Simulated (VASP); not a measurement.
# Al (I4/mmm) in VASP: notebook, part 2 of 3

VASP 6.6.1.

## Step 3: Single point, r2SCAN

The input, POSCAR:

```
Al
1.0
    0.0000000000      1.8544925768      2.4108403498
    1.8544925768      0.0000000000      2.4108403498
    1.8544925768      1.8544925768      0.0000000000
Al
1
Direct
    0.0000000000      0.0000000000      0.0000000000
```

The input, INCAR.step1:

```
SYSTEM = Al
PREC     = Accurate       ! precision mode
ENCUT    = 520            ! plane-wave cutoff, eV
ISMEAR   = 0              ! smearing method
SIGMA    = 0.2            ! smearing width, eV
LREAL    = .False.        ! projectors in reciprocal space
LASPH    = .True.         ! aspherical terms in the spheres
NELM     = 80             ! most SCF steps
NBANDS   = 8              ! bands
GGA      = PE             ! functional
ALGO     = Normal         ! electronic algorithm
EDIFF    = 1E-4           ! SCF threshold, eV
LWAVE    = .True.         ! write WAVECAR
LCHARG   = .False.        ! write CHGCAR
```

The input, INCAR.step2:

```
SYSTEM = Al
PREC     = Accurate       ! precision mode
ENCUT    = 520            ! plane-wave cutoff, eV
EDIFF    = 1E-6           ! SCF threshold, eV
ISMEAR   = 0              ! smearing method
SIGMA    = 0.2            ! smearing width, eV
LREAL    = .False.        ! projectors in reciprocal space
LASPH    = .True.         ! aspherical terms in the spheres
NELM     = 80             ! most SCF steps
ALGO     = Normal         ! electronic algorithm
ISIF     = 2              ! what is computed and relaxed
LWAVE    = .False.        ! write WAVECAR
LCHARG   = .False.        ! write CHGCAR
METAGGA  = R2SCAN         ! meta-GGA
LMIXTAU  = .True.       
NBANDS   = 8              ! bands
ISTART   = 1
```

The input, KPOINTS:

```
Automatic mesh
0
Gamma
  22 22 22
  0 0 0
```

Potentials or basis: VASP PAW PBE potentials, release 64 (Al).

Launch:

```console
> cat potpaw_PBE.64/Al/POTCAR > POTCAR
> cp INCAR.step1 INCAR
> mpirun -np 1 vasp_std > vasp.out
> cp INCAR.step2 INCAR
> mpirun -np 1 vasp_std > vasp.out
```

OUTCAR:

```text
SYSTEM = Al
   PREC = Accurate
   ENCUT = 520
   EDIFF = 1E-6
   ISMEAR = 0
   LREAL = .False.
   LASPH = .True.
   NELM = 80
   ISIF = 2
   METAGGA = R2SCAN
   ISTART = 1

 ion  position               nearest neighbor table
   1  0.000  0.000  0.000-

  LATTYP: Found a body centered tetragonal cell.
 ALAT       =     2.6226485534
 C/A-ratio  =     1.8384776311

  Lattice vectors:

 A1 = (  -1.8544925768,   0.0000000000,   2.4108403498)
 A2 = (   1.8544925768,   0.0000000000,   2.4108403498)
 A3 = (   0.0000000000,   1.8544925768,  -2.4108403498)

Analysis of symmetry for initial positions (statically):
=====================================================================
 Subroutine PRICEL returns:
 Original cell was already a primitive cell.

 Routine SETGRP: Setting up the symmetry group for a
 body centered tetragonal supercell.

 Subroutine GETGRP returns: Found 16 space group operations
 (whereof 16 operations were pure point group operations)
 out of a pool of 16 trial point group operations.

The static configuration has the point symmetry D_4h.

Analysis of symmetry for dynamics (positions and initial velocities):
=====================================================================
 Subroutine PRICEL returns:
 Original cell was already a primitive cell.

 Routine SETGRP: Setting up the symmetry group for a
 body centered tetragonal supercell.

 Subroutine GETGRP returns: Found 16 space group operations
 (whereof 16 operations were pure point group operations)
 out of a pool of 16 trial point group operations.

The dynamic configuration has the point symmetry D_4h.

 Subroutine INISYM returns: Found 16 space group operations
 (whereof 16 operations are pure point group operations),
 and found     1 'primitive' translations

----------------------------------------------------------------------------------------

                                     Primitive cell

  volume of cell :      16.5824

  direct lattice vectors                    reciprocal lattice vectors
     0.000000000  1.854492577  2.410840350    -0.269615531  0.269615531  0.207396562
     1.854492577  0.000000000  2.410840350     0.269615531 -0.269615531  0.207396562
     1.854492577  1.854492577  0.000000000     0.269615531  0.269615531 -0.207396562

  length of vectors
     3.041593975  3.041593975  2.622648553     0.434048848  0.434048848  0.434048848

  position of ions in fractional coordinates (direct lattice)
     0.000000000  0.000000000  0.000000000

  ion indices of the primitive-cell ions
   primitive index   ion index
                 1           1

----------------------------------------------------------------------------------------

 KPOINTS: Automatic mesh

Automatic generation of k-mesh.
 Grid dimensions read from file:
 generate k-points for:   22   22   22

 Generating k-lattice:

  Cartesian coordinates                     Fractional coordinates (reciprocal lattice)
    -0.012255251  0.012255251  0.009427116     0.045454545  0.000000000  0.000000000
     0.012255251 -0.012255251  0.009427116     0.000000000  0.045454545  0.000000000
     0.012255251  0.012255251 -0.009427116    -0.000000000 -0.000000000  0.045454545

  Length of vectors
     0.019729493  0.019729493  0.019729493

  Shift w.r.t. Gamma in fractional coordinates (k-lattice)
     0.000000000  0.000000000  0.000000000

 Subroutine IBZKPT returns following result:
 ===========================================

 Found    834 irreducible k-points:

 Following reciprocal coordinates:
            Coordinates               Weight
  0.000000  0.000000  0.000000      1.000000
  0.045455 -0.000000  0.000000      8.000000
  0.090909 -0.000000  0.000000      8.000000
  0.136364  0.000000  0.000000      8.000000
  0.181818  0.000000  0.000000      8.000000
  0.227273 -0.000000  0.000000      8.000000
[... 16 lines left out ...]
  0.500000  0.045455  0.000000      8.000000
 -0.454545  0.045455  0.000000      8.000000
 [... further k-points ...]
   k-points           NKPTS =    834   k-points in BZ     NKDIM =    834   number of bands    NBANDS=      8
   number of dos      NEDOS =    301   number of ions     NIONS =      1
   total plane-waves  NPLWV =  11520
   dimension x,y,z NGX =    24 NGY =   24 NGZ =   20
   dimension x,y,z NGXF=    48 NGYF=   48 NGZF=   40
   ions per type =               1
   NGX,Y,Z   is equivalent  to a cutoff of  13.12, 13.12, 12.68 a.u.
   NGXF,Y,Z  is equivalent  to a cutoff of  26.24, 26.24, 25.36 a.u.
 SYSTEM =  Al
   PREC   = accura    normal or accurate (medium, high low for compatibility)
   ISTART =      1    job   : 0-new  1-cont  2-samecut
   ICHARG =      0    charge: 1-file 2-atom 10-const
   ISPIN  =      1    spin polarized calculation?
   LNONCOLLINEAR =      F non collinear calculations
   LSORBIT =      F    spin-orbit coupling
   LASPH  =      T    aspherical Exc in radial PAW
   ENCUT  =  520.0 eV  38.22 Ry    6.18 a.u.   5.66  5.66  4.88*2*pi/ulx,y,z
   NELM   =     80;   NELMIN=  2; NELMDL=  0     # of ELM steps
   EDIFF  = 0.1E-05   stopping-criterion for ELM
   LREAL  =      F    real-space projection
   EDIFFG = 0.1E-04   stopping-criterion for IOM
   NSW    =      0    number of steps for IOM
   IBRION =     -1    ionic relax: 0-MD 1-quasi-New 2-CG
   NFREE  =      0    steps in history (QN), initial steepest desc. (CG)
   ISIF   =      2    stress and relaxation
   ISYM   =      2    0-nonsym 1-usesym 2-fastsym
   POTIM  = 0.5000    time-step for ionic-motion
   TEBEG  =    0.0;   TEEND  =   0.0 temperature during run
   PSTRESS=    0.0 pullay stress
   NELECT =       3.0000    total number of electrons
   NUPDOWN=      -1.0000    fix difference up-down
   EMIN   =  10.00;   EMAX   =-10.00  energy-range for DOS
   EFERMI =   0.00;   METHOD = LEGACY
   ISMEAR =     0;   SIGMA  =   0.20  broadening in eV -4-tet -1-fermi 0-gaus
   EFERMI_NEDOS =   21; number of points for ismear=-14 and -15
   IALGO  =     38    algorithm
   IMIX   =      4    mixing-type and parameters
     AMIX     =   0.40;   BMIX     =  1.00
     AMIX_MAG =   1.60;   BMIX_MAG =  1.00
  volume/ion in A,a.u.               =      16.58       111.90
  Fermi-wavevector in a.u.,A,eV,Ry     =   0.925903  1.749704 11.664236  0.857297
  Thomas-Fermi vector in A             =   2.051808
   LORBIT       =      0    0 simple, 1 ext, 2 COOP (PROOUT), +10 PAW based schemes
   METAGGA = R2SCAN    functional components
   LHFCALC =     F    Hartree Fock is set to
   AEXX    =    0.0000 exact exchange contribution
   IVDW    =     0    specifies the selected vdW correction
   LEPSILON=     F    determine dielectric tensor
   LRPA    =     F    only Hartree local field effects (RPA)
 non-spin polarized calculation
 Gauss-broadening in eV      SIGMA  =   0.20
  energy-cutoff  :      520.00
  volume of cell :       16.58
 maximum number of plane-waves:       462
   NGX = 11   NGY = 11   NGZ =  9

 number of electron       3.0000000 magnetization

 Free energy of the ion-electron system (eV)
  ---------------------------------------------------
  ext. energy  EPLUGINS =         0.00000000
  ---------------------------------------------------
  free energy    TOTEN  =        -6.55117969 eV

  energy without entropy =       -6.54316353  energy(sigma->0) =       -6.54717161

 E-fermi :   7.8483     XC(G=0): -10.8942

 val. band max:        7.8463630242   @ k =  -0.2273   0.2727   0.0909
 cond. band min:       7.8495220119   @ k =  -0.4091   0.3636   0.1818
 fundamental gap:      0.0031589877
 Fermi energy:         7.8483379017

 k-point     1 :       0.0000    0.0000    0.0000
  band No.  band energies     occupation
      1      -3.8628      2.00000
      2      19.8710      0.00000
      3      20.8652      0.00000
      4      21.2361      0.00000
      5      23.2659      0.00000
      6      23.2659      0.00000
      7      23.4000      0.00000
      8      23.4000      0.00000
[... 243 lines left out ...]
 k-point    24 :      -0.4545    0.0455    0.0000
  band No.  band energies     occupation
      1       2.7843      2.00000
      2       4.1145      2.00000
      3      14.3335      0.00000
      4      17.6000      0.00000
      5      23.2602      0.00000
      6      24.5274      0.00000
      7      25.7618      0.00000
      8      27.0300      0.00000

 [... further k-points ...]

------------------------ aborting loop because EDIFF is reached ----------------------------------------

  FORCE on cell =-STRESS in cart. coord.  units (eV):
  Direction    XX          YY          ZZ          XY          YZ          ZX
  --------------------------------------------------------------------------------------
  -------------------------------------------------------------------------------------
  Total        0.9666937      0.9666937     -1.2836821      0.0000000      0.0000000     -0.0000000
  in kB       93.4008514     93.4008514   -124.0279137      0.0000000      0.0000000     -0.0000000
  external PRESSURE =      20.9245964 kB  Pullay stress =       0.0000000 kB

 VOLUME and BASIS-vectors are now :
 -----------------------------------------------------------------------------
  energy-cutoff  :      520.00
  volume of cell :       16.58
      direct lattice vectors                 reciprocal lattice vectors
     0.000000000  1.854492577  2.410840350    -0.269615531  0.269615531  0.207396562
     1.854492577  0.000000000  2.410840350     0.269615531 -0.269615531  0.207396562
     1.854492577  1.854492577  0.000000000     0.269615531  0.269615531 -0.207396562

 POSITION                                       TOTAL-FORCE (eV/Angst)
 -----------------------------------------------------------------------------------
      0.00000      0.00000      0.00000        -0.000000      0.000000      0.000000
 -----------------------------------------------------------------------------------
    total drift:                                0.000000     -0.000000     -0.000000

  FREE ENERGIE OF THE ION-ELECTRON SYSTEM (eV)
  ---------------------------------------------------
  free  energy   TOTEN  =        -6.5511796922 eV

  energy  without entropy=       -6.5431635270  energy(sigma->0) =       -6.54717161
```

It took 4.3 min on 1 thread of AMD EPYC 9R45 (Zen 5), shared host; peak memory 0.18 GiB.

Results:

```yaml
Free_energy: -6.5512 eV
Pressure: 2.1 GPa
Band_gap_on_the_k_mesh: zero (an odd number of electrons rules out a gap without spin polarisation)
```

Stress tensor (GPa, compression positive):
```
  9.34   0.00   0.00
  0.00   9.34   0.00
  0.00   0.00 -12.40
```

Levels at points of the mesh, in eV from the Fermi level:
```csv
k point,band 1,band 2,band 3,band 4
"(0.00, 0.00, 0.00)",-11.71,12.02,13.02,13.39
"(0.50, 0.00, 0.00)",-4.75,-4.15,7.77,8.42
"(0.50, 0.50, 0.00)",-5.07,-5.04,7.87,9.83
"(0.50, 0.00, 0.50)",-1.54,0.37,4.00,5.35
```

Caveat: the stress differs along the axes, from -12 to 9 GPa; the PAW data sets were made with another functional, which shifts forces and pressure a little.

[end of part 2 of 3]
